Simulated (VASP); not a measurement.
# Fe (P6_3/mmc) in VASP: single point with PBE

Aim: the single point of Fe with PBE.

All numbers are computed with VASP 6.6.1; they aren't measurements. Logs are shortened: lines on timing, memory, paths and dates and some standing lists are left out, and cuts for length are marked.

**1. The cell of the first run**

Symmetry: P6_3/mmc, No. 194, hexagonal system. Conventional cell: a = 2.524 Å, b = 2.524 Å, c = 4.374 Å, α = 90.00°, β = 90.00°, γ = 120.00°. Within 3.3 Å of Fe (site symmetry -6m2) lie 12 Fe at 2.52 to 2.63 Å.

This isn't the form of Fe at room conditions, which is bcc.

**2. Single point, PBE, collinear spin, ferromagnetic start**

INCAR

```
SYSTEM = Fe
PREC = Accurate ; ENCUT = 520
EDIFF = 1E-6 ; ISMEAR = 0
SIGMA = 0.1 ; LREAL = .FALSE.
LASPH = .TRUE. ; NELM = 150
ALGO = Normal ; ISIF = 2
LWAVE = .FALSE. ; LCHARG = .FALSE.
ISPIN = 2 ; MAGMOM = 2.87 2.87
LORBIT = 11 ; LMAXMIX = 4
GGA = PE ; NBANDS = 19
```

KPOINTS

```
regular mesh
0
G
  18 18 10
  0 0 0
```

POSCAR

```
Fe
1.0
    2.5243827890      0.0000000000      0.0000000000
   -1.2621913945      2.1861796242      0.0000000000
    0.0000000000      0.0000000000      4.3742915598
Fe
2
Direct
    0.3333333333      0.6666666667      0.2500000000
    0.6666666667      0.3333333333      0.7500000000
```

Potentials or basis: VASP PAW PBE potentials, release 64 (Fe).

On the command line:

```sh
cat potpaw_PBE.64/Fe/POTCAR > POTCAR
mpirun -np 1 vasp_std > vasp.out
```

OUTCAR:

```text
SYSTEM = Fe
   PREC = Accurate
   ENCUT = 520
   EDIFF = 1E-6
   ISMEAR = 0
   LREAL = .FALSE.
   LASPH = .TRUE.
   NELM = 150
   ISIF = 2
   ISPIN = 2
   LORBIT = 11
   GGA = PE

 ion  position               nearest neighbor table
   1  0.333  0.667  0.250-   2 2.63   2 2.63   2 2.63   2 2.63   2 2.63   2 2.63
   2  0.667  0.333  0.750-   1 2.63   1 2.63   1 2.63   1 2.63   1 2.63   1 2.63

  LATTYP: Found a hexagonal cell.
 ALAT       =     2.5243827890
 C/A-ratio  =     1.7328162666

  Lattice vectors:

 A1 = (   2.5243827890,   0.0000000000,   0.0000000000)
 A2 = (  -1.2621913945,   2.1861796242,   0.0000000000)
 A3 = (   0.0000000000,   0.0000000000,   4.3742915598)

Analysis of symmetry for initial positions (statically):
=====================================================================
 Subroutine PRICEL returns:
 Original cell was already a primitive cell.

 Routine SETGRP: Setting up the symmetry group for a
 hexagonal supercell.

 Subroutine GETGRP returns: Found 24 space group operations
 (whereof 12 operations were pure point group operations)
 out of a pool of 24 trial point group operations.

The static configuration has the point symmetry D_3d.
 The point group associated with its full space group is D_6h.

Analysis of symmetry for dynamics (positions and initial velocities):
=====================================================================
 Subroutine PRICEL returns:
 Original cell was already a primitive cell.

 Routine SETGRP: Setting up the symmetry group for a
 hexagonal supercell.

 Subroutine GETGRP returns: Found 24 space group operations
 (whereof 12 operations were pure point group operations)
 out of a pool of 24 trial point group operations.

The dynamic configuration has the point symmetry D_3d.
 The point group associated with its full space group is D_6h.

Analysis of structural, dynamic, and magnetic symmetry:
=====================================================================
 Subroutine PRICEL returns:
 Original cell was already a primitive cell.

 Routine SETGRP: Setting up the symmetry group for a
 hexagonal supercell.

 Subroutine GETGRP returns: Found 24 space group operations
 (whereof 12 operations were pure point group operations)
 out of a pool of 24 trial point group operations.

The overall configuration has the point symmetry D_3d.
 The point group associated with its full space group is D_6h.

 Subroutine INISYM returns: Found 24 space group operations
 (whereof 12 operations are pure point group operations),
 and found     1 'primitive' translations

----------------------------------------------------------------------------------------

                                     Primitive cell

  volume of cell :      24.1406

  direct lattice vectors                    reciprocal lattice vectors
     2.524382789  0.000000000  0.000000000     0.396136436  0.228709478  0.000000000
    -1.262191395  2.186179624  0.000000000     0.000000000  0.457418955  0.000000000
     0.000000000  0.000000000  4.374291560     0.000000000  0.000000000  0.228608447

  length of vectors
     2.524382789  2.524382789  4.374291560     0.457418955  0.457418955  0.228608447

  position of ions in fractional coordinates (direct lattice)
     0.333333333  0.666666667  0.250000000
     0.666666667  0.333333333  0.750000000

  ion indices of the primitive-cell ions
   primitive index   ion index
                 1           1
                 2           2

----------------------------------------------------------------------------------------

 KPOINTS: regular mesh

Automatic generation of k-mesh.
 Grid dimensions read from file:
 generate k-points for:   18   18   10

 Generating k-lattice:

  Cartesian coordinates                     Fractional coordinates (reciprocal lattice)
     0.022007580  0.012706082  0.000000000     0.055555556 -0.000000000  0.000000000
     0.000000000  0.025412164  0.000000000     0.000000000  0.055555556  0.000000000
     0.000000000  0.000000000  0.022860845     0.000000000  0.000000000  0.100000000

  Length of vectors
     0.025412164  0.025412164  0.022860845

  Shift w.r.t. Gamma in fractional coordinates (k-lattice)
     0.000000000  0.000000000  0.000000000

 Subroutine IBZKPT returns following result:
 ===========================================

 Found    222 irreducible k-points:

 Following reciprocal coordinates:
            Coordinates               Weight
  0.000000  0.000000  0.000000      1.000000
  0.055556  0.000000  0.000000      6.000000
  0.111111  0.000000  0.000000      6.000000
  0.166667 -0.000000  0.000000      6.000000
  0.222222  0.000000  0.000000      6.000000
  0.277778 -0.000000  0.000000      6.000000
[... 16 lines left out ...]
  0.333333  0.111111  0.000000     12.000000
  0.388889  0.111111  0.000000     12.000000
 [... further k-points ...]
   k-points           NKPTS =    222   k-points in BZ     NKDIM =    222   number of bands    NBANDS=     19
   number of dos      NEDOS =    301   number of ions     NIONS =      2
   total plane-waves  NPLWV =  14400
   dimension x,y,z NGX =    20 NGY =   20 NGZ =   36
   dimension x,y,z NGXF=    40 NGYF=   40 NGZF=   72
   ions per type =               2
   NGX,Y,Z   is equivalent  to a cutoff of  13.17, 13.17, 13.68 a.u.
   NGXF,Y,Z  is equivalent  to a cutoff of  26.34, 26.34, 27.36 a.u.
 SYSTEM =  Fe
   PREC   = accura    normal or accurate (medium, high low for compatibility)
   ISTART =      0    job   : 0-new  1-cont  2-samecut
   ICHARG =      2    charge: 1-file 2-atom 10-const
   ISPIN  =      2    spin polarized calculation?
   LNONCOLLINEAR =      F non collinear calculations
   LSORBIT =      F    spin-orbit coupling
   LASPH  =      T    aspherical Exc in radial PAW
   ENCUT  =  520.0 eV  38.22 Ry    6.18 a.u.   4.69  4.69  8.13*2*pi/ulx,y,z
   NELM   =    150;   NELMIN=  2; NELMDL= -5     # of ELM steps
   EDIFF  = 0.1E-05   stopping-criterion for ELM
   LREAL  =      F    real-space projection
   EDIFFG = 0.1E-04   stopping-criterion for IOM
   NSW    =      0    number of steps for IOM
   IBRION =     -1    ionic relax: 0-MD 1-quasi-New 2-CG
   NFREE  =      0    steps in history (QN), initial steepest desc. (CG)
   ISIF   =      2    stress and relaxation
   ISYM   =      2    0-nonsym 1-usesym 2-fastsym
   POTIM  = 0.5000    time-step for ionic-motion
   TEBEG  =    0.0;   TEEND  =   0.0 temperature during run
   PSTRESS=    0.0 pullay stress
   NELECT =      16.0000    total number of electrons
   NUPDOWN=      -1.0000    fix difference up-down
   EMIN   =  10.00;   EMAX   =-10.00  energy-range for DOS
   EFERMI =   0.00;   METHOD = LEGACY
   ISMEAR =     0;   SIGMA  =   0.10  broadening in eV -4-tet -1-fermi 0-gaus
   EFERMI_NEDOS =   21; number of points for ismear=-14 and -15
   IALGO  =     38    algorithm
   IMIX   =      4    mixing-type and parameters
     AMIX     =   0.40;   BMIX     =  1.00
     AMIX_MAG =   1.60;   BMIX_MAG =  1.00
  volume/ion in A,a.u.               =      12.07        81.45
  Fermi-wavevector in a.u.,A,eV,Ry     =   1.427355  2.697309 27.719712  2.037341
  Thomas-Fermi vector in A             =   2.547533
   LORBIT       =     11    0 simple, 1 ext, 2 COOP (PROOUT), +10 PAW based schemes
   GGA     = PE    functional components
   LHFCALC =     F    Hartree Fock is set to
   AEXX    =    0.0000 exact exchange contribution
   IVDW    =     0    specifies the selected vdW correction
   LEPSILON=     F    determine dielectric tensor
   LRPA    =     F    only Hartree local field effects (RPA)
 spin polarized calculation
 Gauss-broadening in eV      SIGMA  =   0.10
  energy-cutoff  :      520.00
  volume of cell :       24.14
 maximum number of plane-waves:       665
 NGX is ok and might be reduce to    20
   NGX =  9   NGY =  9   NGZ = 17

 number of electron      15.9999998 magnetization       5.1758955

 Free energy of the ion-electron system (eV)
  ---------------------------------------------------
  ext. energy  EPLUGINS =         0.00000000
  ---------------------------------------------------
  free energy    TOTEN  =       -16.09855887 eV

  energy without entropy =      -16.08526606  energy(sigma->0) =      -16.09191247

 E-fermi :   5.4557     XC(G=0): -12.7540

 val. band max:        5.4555048836   @ k =   0.4444   0.0000   0.1000
 cond. band min:       5.4565041105   @ k =   0.2222   0.1111   0.2000
 fundamental gap:      0.0009992268
 Fermi energy:         5.4557265277

 spin component 1

 k-point     1 :       0.0000    0.0000    0.0000
  band No.  band energies     occupation
      1      -2.9165      1.00000
      2       0.5932      1.00000
      3       2.8535      1.00000
      4       3.1112      1.00000
      5       3.1112      1.00000
      6       3.3468      1.00000
[... 11 lines left out ...]
     18      29.8262      0.00000
     19      30.9054      0.00000
[... 485 lines left out ...]
 k-point    24 :       0.3889    0.1111    0.0000
  band No.  band energies     occupation
      1       1.1080      1.00000
      2       1.2487      1.00000
      3       1.2588      1.00000
      4       2.8459      1.00000
      5       2.9696      1.00000
      6       3.0386      1.00000
[... 11 lines left out ...]
     18      24.6275      0.00000
     19      26.6852      0.00000

 [... further k-points ...]

 spin component 2

 k-point     1 :       0.0000    0.0000    0.0000
  band No.  band energies     occupation
      1      -2.6294      1.00000
      2       1.8530      1.00000
      3       4.8980      1.00000
      4       4.9704      1.00000
      5       5.5399      0.11687
      6       5.5399      0.11687
[... 11 lines left out ...]
     18      30.6948      0.00000
     19      31.5999      0.00000
[... 485 lines left out ...]
 k-point    24 :       0.3889    0.1111    0.0000
  band No.  band energies     occupation
      1       2.3773      1.00000
      2       3.0360      1.00000
      3       3.2481      1.00000
      4       4.2328      1.00000
      5       5.2646      0.99656
      6       5.5152      0.20000
[... 11 lines left out ...]
     18      24.9287      0.00000
     19      27.4490      0.00000

 [... further k-points ...]
[... 5 lines left out ...]
  --------------------------------------------------------------------------------------
  -------------------------------------------------------------------------------------
  Total       -0.0295749     -0.0295749     -0.0121046      0.0000000      0.0000000     -0.0000000
  in kB       -1.9628434     -1.9628434     -0.8033633      0.0000000      0.0000000     -0.0000000
  external PRESSURE =      -1.5763500 kB  Pullay stress =       0.0000000 kB

 VOLUME and BASIS-vectors are now :
 -----------------------------------------------------------------------------
  energy-cutoff  :      520.00
  volume of cell :       24.14
      direct lattice vectors                 reciprocal lattice vectors
     2.524382789  0.000000000  0.000000000     0.396136436  0.228709478  0.000000000
    -1.262191395  2.186179624  0.000000000     0.000000000  0.457418955  0.000000000
     0.000000000  0.000000000  4.374291560     0.000000000  0.000000000  0.228608447

 POSITION                                       TOTAL-FORCE (eV/Angst)
 -----------------------------------------------------------------------------------
     -0.00000      1.45745      1.09357         0.000000      0.000000      0.000000
      1.26219      0.72873      3.28072        -0.000000      0.000000      0.000000
 -----------------------------------------------------------------------------------
    total drift:                               -0.000000      0.000000     -0.000000

  FREE ENERGIE OF THE ION-ELECTRON SYSTEM (eV)
  ---------------------------------------------------
  free  energy   TOTEN  =       -16.0985588686 eV

  energy  without entropy=      -16.0852660616  energy(sigma->0) =      -16.09191247

 total charge

# of ion       s       p       d       tot
------------------------------------------
    1        0.473   0.485   6.203   7.162
    2        0.473   0.485   6.203   7.162
--------------------------------------------------
tot          0.947   0.971  12.406  14.323

 magnetization (x)

# of ion       s       p       d       tot
------------------------------------------
    1       -0.015  -0.034   2.624   2.575
    2       -0.015  -0.034   2.624   2.575
--------------------------------------------------
tot         -0.031  -0.068   5.249   5.150
```

Wall time 2.8 min (1 thread of Intel Xeon Platinum 8488C (Sapphire Rapids), shared host); peak memory 0.26 GiB.

What came out:

```
Free energy                                           : -16.0986 eV
Pressure                                              : -0.2 GPa
Net moment                                            : 5.18 μB per cell
Site moments                                          : Fe +2.58 μB
Valence electrons inside the program's atomic spheres : Fe 7.16
```
